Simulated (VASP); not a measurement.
# Si16C17 (a cell with a defect) in VASP: further runs, part 2 of 2

VASP 6.6.1. Earlier steps stand in the parts before.

### 3 Relaxation of the atoms, PBE (with an interstitial atom)

Input file INCAR:

```
PREC = Accurate ; ENCUT = 520
EDIFF = 1E-6 ; ISMEAR = 0
SIGMA = 0.01 ; LREAL = Auto
LASPH = T ; NELM = 100
ALGO = Normal ; ISIF = 2
LWAVE = F ; LCHARG = F
GGA = PE ; IBRION = 2
NSW = 65 ; EDIFFG = -0.025
NELECT = 130.0 ; KPAR = 2
```

Input file KPOINTS:

```
Automatic mesh
0
Gamma
  2 2 2
  0.5 0.5 0.5
```

Input file POSCAR:

```
Si16C17
1.0
    4.3797259415     -4.3797259415      4.3797259415
    4.3797259415      4.3797259415     -4.3797259415
   -4.3797259415      4.3797259415      4.3797259415
Si C
16 17
Direct
    0.5019884697      0.0070266069      0.2398296694
    0.7610206511      0.7479788802      0.2398476805
   -0.0160243551      0.4856520990      0.2485151174
    0.2516096073     -0.0107001671      0.4997267451
    0.2368867481      0.2294389952      0.2452592431
    0.5959018081      0.8406969352      0.5039045167
    0.7437396071      0.4999282872      0.5007636067
    0.0209108026      0.0078742325      0.7596294807
   -0.0015732484      0.2444188966      0.4997431161
    0.2352135403      0.7368589199      0.7509453986
    0.4935414910      0.4828881249      0.7528584084
    0.7408853179     -0.0131179299     -0.0168497956
    0.7618580500      0.2668831755      0.7596084929
    0.0003336600      0.7463379532     -0.0002733458
    0.2574913273      0.5034980547      0.0163609129
    0.5003332565      0.2463342315     -0.0002760655
    0.5156620798      0.0335757280      0.4996915219
    0.7897913195      0.7637905672      0.5000064312
   -0.0120084881      0.4900412563      0.4997366159
    0.2594839056     -0.0060191131      0.7527552574
    0.2428978485      0.2355086025      0.4985923617
    0.4578550247      0.7092443116      0.7288162539
    0.7439197960      0.5058943096      0.7530487093
   -0.0048336670     -0.0104237017     -0.0075838191
    0.0072349408      0.2532264783      0.7593936844
    0.2508768776      0.7484788778      0.0070455756
    0.5024809796      0.4968830771      0.0070757426
    0.7476094891     -0.0064057056      0.2401229440
    0.7435572441      0.2411495257     -0.0076017821
    0.0064529327      0.7409611963      0.2466984338
    0.2306736940      0.4794325789      0.2658815121
    0.4960503376      0.2587468383      0.2455454402
    0.3938275063      0.6449204702      0.5004614293
```

Potentials or basis: VASP PAW PBE potentials, release 64 (Si, C).

On the command line:

```bash
cat potpaw_PBE.64/Si/POTCAR potpaw_PBE.64/C/POTCAR > POTCAR
mpirun -np 4 vasp_std > vasp.out
```

It took 8 min on 4 MPI ranks of Intel Xeon Platinum 8375C at 2.90GHz (Ice Lake), shared host; peak memory 0.33 GiB.

It converged, with:

* Free energy: -261.6968 eV
* Energy gained by relaxing: 7.2 meV/atom
* Ionic steps: 19
* Largest force after relaxing: 0.012 eV/Å

Forces on the atoms (eV/Å):
```
Si   0.001  0.002  0.002
Si  -0.002  0.004  0.001
Si  -0.006 -0.001 -0.001
Si  -0.003  0.002 -0.002
Si  -0.001  0.000 -0.003
Si   0.011 -0.003  0.003
Si  -0.003  0.001  0.001
Si   0.002  0.001  0.001
Si   0.000  0.000  0.000
Si  -0.001 -0.002 -0.003
Si  -0.001 -0.002 -0.003
Si  -0.001 -0.005  0.003
Si   0.000 -0.002  0.000
Si  -0.003  0.002  0.003
Si   0.004 -0.002  0.001
Si   0.001 -0.001 -0.001
C    0.000  0.002  0.000
C    0.003 -0.005  0.005
C   -0.005  0.002 -0.002
C    0.000  0.003 -0.001
C    0.000  0.001 -0.002
C    0.000  0.000 -0.004
C    0.001  0.002  0.000
C    0.000 -0.001  0.004
C    0.002  0.000  0.002
C   -0.001  0.001 -0.002
C    0.002 -0.005  0.001
C    0.001 -0.001  0.001
C   -0.002  0.001  0.002
C   -0.004  0.001 -0.004
C    0.005  0.003  0.001
C    0.003 -0.003 -0.004
C   -0.003  0.003 -0.001
```

The path:
```tsv
step	energy change (eV)	largest force (eV/Å)	pressure (GPa)
1	0.0000	1.8300	-5.06
2	-0.0862	1.8736	-4.80
3	-0.2090	0.5990	-5.05
4	-0.2191	0.8495	-4.87
5	-0.2228	0.4919	-4.94
6	-0.2321	0.2487	-4.94
7	-0.2323	0.1952	-4.94
8	-0.2349	0.1528	-4.96
9	-0.2350	0.1224	-4.96
10	-0.2363	0.1045	-4.99
11	-0.2363	0.1076	-4.99
12	-0.2373	0.0376	-5.00
13	-0.2373	0.0413	-5.00
14	-0.2377	0.0340	-5.00
15	-0.2377	0.0374	-5.00
16	-0.2378	0.0543	-5.02
17	-0.2378	0.0366	-5.02
18	-0.2379	0.0327	-5.01
19	-0.2379	0.0121	-5.01
```

Final structure:
```cif
data_structure
_symmetry_space_group_name_H-M 'P 1'
_symmetry_Int_Tables_number 1
_cell_length_a 7.5859
_cell_length_b 7.5859
_cell_length_c 7.5859
_cell_angle_alpha 109.471
_cell_angle_beta 109.471
_cell_angle_gamma 109.471
_cell_volume 336.05
loop_
_atom_site_label
_atom_site_type_symbol
_atom_site_fract_x
_atom_site_fract_y
_atom_site_fract_z
_atom_site_occupancy
Si1 Si 0.50057 0.00734 0.23864 1
Si2 Si 0.76054 0.74737 0.23866 1
Si3 Si 0.98208 0.48567 0.25011 1
Si4 Si 0.25004 0.98963 0.49979 1
Si5 Si 0.23881 0.22884 0.25010 1
Si6 Si 0.59611 0.84299 0.50116 1
Si7 Si 0.74279 0.49680 0.49975 1
Si8 Si 0.02189 0.00836 0.76081 1
Si9 Si 0.99661 0.24340 0.49957 1
Si10 Si 0.23188 0.73530 0.74928 1
Si11 Si 0.48851 0.47870 0.74933 1
Si12 Si 0.74271 0.98963 0.98473 1
Si13 Si 0.76164 0.26882 0.76088 1
Si14 Si 0.00008 0.74694 0.99972 1
Si15 Si 0.25705 0.50392 0.01442 1
Si16 Si 0.50005 0.24697 0.99983 1
C1 C 0.51394 0.03410 0.49996 1
C2 C 0.78711 0.76061 0.49993 1
C3 C 0.98676 0.48891 0.49975 1
C4 C 0.26008 0.99356 0.75315 1
C5 C 0.24215 0.23359 0.49979 1
C6 C 0.46514 0.71190 0.72409 1
C7 C 0.74672 0.50688 0.75311 1
C8 C 0.99573 0.99142 0.99349 1
C9 C 0.00568 0.25250 0.75917 1
C10 C 0.25082 0.74859 0.00583 1
C11 C 0.50172 0.49768 0.00592 1
C12 C 0.74612 0.99294 0.23969 1
C13 C 0.74460 0.24270 0.99355 1
C14 C 0.00658 0.74022 0.24644 1
C15 C 0.23930 0.48609 0.27359 1
C16 C 0.49338 0.25334 0.24650 1
C17 C 0.39847 0.64530 0.49855 1
```

Levels at points of the mesh, in eV from the Fermi level:
```csv
k point,band 61,band 62,band 63,band 64,band 65,band 66,band 67,band 68,band 69,band 70
"(0.25, 0.25, 0.25)",-0.94,-0.90,-0.90,-0.87,-0.22,1.09,1.73,2.62,3.09,3.26
```

Caveat: the cell carries a net charge on a neutralising background, which shifts energy and pressure; the cell differs from its parent crystal (with an interstitial atom); the cell is charged against a uniform background, so pressure and absolute levels hang on convention.

### 4 Single point, PBE, collinear spin (with an interstitial atom, then relaxed in part)

Input file INCAR:

```
SYSTEM = Si16C17
PREC     = Accurate       ! precision mode
ENCUT    = 520            ! plane-wave cutoff, eV
EDIFF    = 1E-7           ! SCF threshold, eV
ISMEAR   = 0              ! smearing method
SIGMA    = 0.01           ! smearing width, eV
LREAL    = Auto         
LASPH    = .TRUE.         ! aspherical terms in the spheres
NELM     = 150            ! most SCF steps
ALGO     = Normal         ! electronic algorithm
ISIF     = 2              ! what is computed and relaxed
LWAVE    = .FALSE.        ! write WAVECAR
LCHARG   = .TRUE.         ! write CHGCAR
ISPIN    = 2              ! spin polarisation
MAGMOM   = 0 0 0.091 0 0 0 0 0 0.091 0.091 0.091 0 0.091 0.091 0 0 0 0 0.091 0.091 0 0 0 0 0 0 0.091 0 0 0.091 0 0 0.091 ! initial moments
LORBIT   = 11             ! projections on sites
GGA      = PE             ! functional
LELF     = .TRUE.         ! ELF
LVHAR    = .TRUE.       
NBANDS   = 92             ! bands
NELECT   = 131.0
```

KPOINTS is that of step 3.

Input file POSCAR:

```
Si16C17
1.0
   -4.3797259441     -4.3797259441      4.3797259441
    4.3797259441      4.3797259441      4.3797259441
   -4.3797259441      4.3797259441     -4.3797259441
Si C
16 17
Direct
    0.0053450527      0.2646510732      0.0003644455
    0.2363639587      0.2459500638      0.7406584377
    0.0213990842      0.5166277507      0.7487314941
    0.5164248482      0.2670679295      0.5166272400
    0.2569486781      0.5075940299      0.5003692121
    0.0000656423      0.7507140383      0.4840444962
    0.7550074667      0.2466689984      0.2600722027
    0.4960327387      0.5056676362      0.2600884433
    0.2729939140      0.7682262220      0.2519961267
    0.0175724192      0.0236516771      0.2519769172
    0.6696788740      0.4203380706      0.0005495510
    0.5139696200      0.7560107821      0.0003623188
    0.2585556460      0.0092124771      0.0003184564
    0.7659751330      0.7720646221      0.7487345374
    0.4953075616     -0.0129818955      0.7406754709
    0.7569514299      0.0076030216      0.5003716249
    0.2508421597      0.5127959094      0.2533566350
    0.4702567906      0.4916563369      0.0004067791
    0.2691649926      0.7636539944      0.0003729840
    0.7906621059      0.5413205465      0.7663429345
    0.5091752169      0.7485448297      0.7473994203
    0.2498723090      0.0005211761      0.7407201006
    0.0063950155      0.5051669942      0.4926863223
    0.7545272306      0.7570499151      0.4926962242
    0.5140541266      0.0128689456      0.5080376738
    0.2622234709      0.2646990212      0.5080277697
    0.0244742310      0.7751257386      0.2341316166
    0.7621387076      0.0014887117      0.2533446614
    0.5094791994      0.2601250559      0.2598863225
    0.0129897577      0.0198321254      0.0003664521
    0.7409837518      0.2208956440      0.0004086423
   -0.0021080339      0.2598319919      0.7473957495
   -0.1367744451      0.6137703685      0.0001956891
```

On the command line:

```bash
cat potpaw_PBE.64/Si/POTCAR potpaw_PBE.64/C/POTCAR > POTCAR
mpirun -np 1 vasp_std > vasp.out
```

Wall time 11 min (1 thread of Oxide Virtual Turin-like, shared host); peak memory 0.59 GiB.

The run converged. Its results:

```yaml
Free_energy: -252.4263 eV
Largest_force: 0.035 eV/Å
Net_moment: 1.00 μB per cell
Site_moments: Si +0.00, +0.02, +0.01 (each value once); C +0.00, +0.01, -0.00, +0.25 (each value once) μB
Valence_electrons_inside_the_program's_atomic_spheres: Si 1.65, 1.67, 1.62, 1.69, 1.82, 1.64 (each value once); C 2.54, 2.58, 2.51, 2.50, 2.57 (each value once)
```

Forces on the atoms (eV/Å):
```
Si   0.000  0.001 -0.006
Si   0.000  0.001  0.006
Si   0.008  0.008 -0.004
Si  -0.002  0.001 -0.002
Si  -0.001  0.001 -0.002
Si   0.004 -0.005 -0.001
Si   0.000  0.002  0.005
Si   0.000 -0.001  0.004
Si   0.009  0.007 -0.001
Si  -0.008 -0.009 -0.003
Si  -0.001  0.000  0.022
Si  -0.003 -0.001 -0.005
Si  -0.001  0.002  0.003
Si  -0.007 -0.008 -0.005
Si   0.003  0.002  0.005
Si   0.000  0.001 -0.003
C    0.002  0.003  0.003
C    0.005  0.002 -0.003
C    0.003  0.004  0.006
C    0.021 -0.024  0.003
C    0.002 -0.003  0.000
C   -0.004  0.000  0.005
C   -0.005 -0.001 -0.007
C   -0.001  0.004 -0.003
C   -0.002 -0.006 -0.004
C    0.004  0.001 -0.004
C   -0.025  0.024  0.003
C   -0.002  0.001  0.001
C    0.001 -0.004  0.002
C   -0.001 -0.001  0.008
C   -0.005 -0.005 -0.004
C    0.004  0.004  0.004
C    0.003 -0.001 -0.022
```

Levels at points of the mesh, in eV from the Fermi level:
Spin up:
```csv
k point,band 64,band 65,band 66,band 67,band 68,band 69
"(0.25, 0.25, 0.25)",-1.94,-1.28,-0.24,0.65,1.58,2.02
```
Spin down:
```csv
k point,band 61,band 62,band 63,band 64,band 65,band 66,band 67,band 68,band 69,band 70
"(0.25, 0.25, 0.25)",-1.98,-1.95,-1.95,-1.93,-1.21,0.52,0.71,1.66,2.07,2.22
```

Caveat: the cell carries a net charge on a neutralising background, which shifts energy and pressure; the cell differs from its parent crystal (with an interstitial atom, then relaxed in part); the cell is charged against a uniform background, so pressure and absolute levels hang on convention.
